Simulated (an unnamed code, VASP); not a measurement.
# One calculation of InAs, two programs

```
In As
1.0
     4.36152    0.00000    0.00000
    -2.18076    3.77718    0.00000
     0.00000    0.00000    9.66909
In As
3 3
Direct
  0.00000 0.50000 0.16667
  0.50000 0.50000 0.83333
  0.50000 0.00000 0.50000
  0.50000 0.50000 0.33333
  0.50000 0.00000 0.00000
  0.00000 0.50000 0.66667
```

Alike in both runs: functional PBE; k mesh 12 × 12 × 4; occupations gaussian, width 0.01 eV; no spin polarisation.

The unnamed code relaxed the structure, and its values are those at the end. VASP's run is a single point on that final structure, the one shown.

```csv
,VASP,unnamed code
version,VASP 6.6.1,unnamed code
potentials or method,"VASP PAW PBE potentials, release 64 (In_d, As)","scalar-relativistic, plane waves, PAW"
plane-wave cutoff (eV),520,420
valence electrons in the cell,54,84
```

```tsv
	VASP	unnamed code	unnamed code less VASP
gap on the k mesh at the Fermi level (eV)	0.06	0.06	0.000
least direct gap on the mesh (eV)	0.06	0.06	0.000
pressure (GPa)	0.1	0.0	-0.06
```

The functional is the same, so the differences come from potentials, cutoffs and numerics. VASP's potentials hold 54 valence electrons a cell and the unnamed code's 84, so a difference there can come from the potentials and not from the codes.

Run times:

|  | unnamed code | VASP |
| --- | --- | --- |
| wall time | 175 s | not given |
| run on | 1 thread | 1 core |
| processor | Arm Neoverse V2 | Intel Xeon Platinum 8488C (Sapphire Rapids) |
| launch command | `dft run input.yaml --threads 1 --pin off --max-ram 2560MiB --backend cpu --events-out ev --progress --plain --runs-dir out` | `mpirun -np 1 vasp_std > vasp.out` |

Each time is that of a single run on a shared host, so it is rough. The unnamed code's time covers its whole relaxation, of 4 steps. The unnamed code was a development build. These times show the scale of the cost.
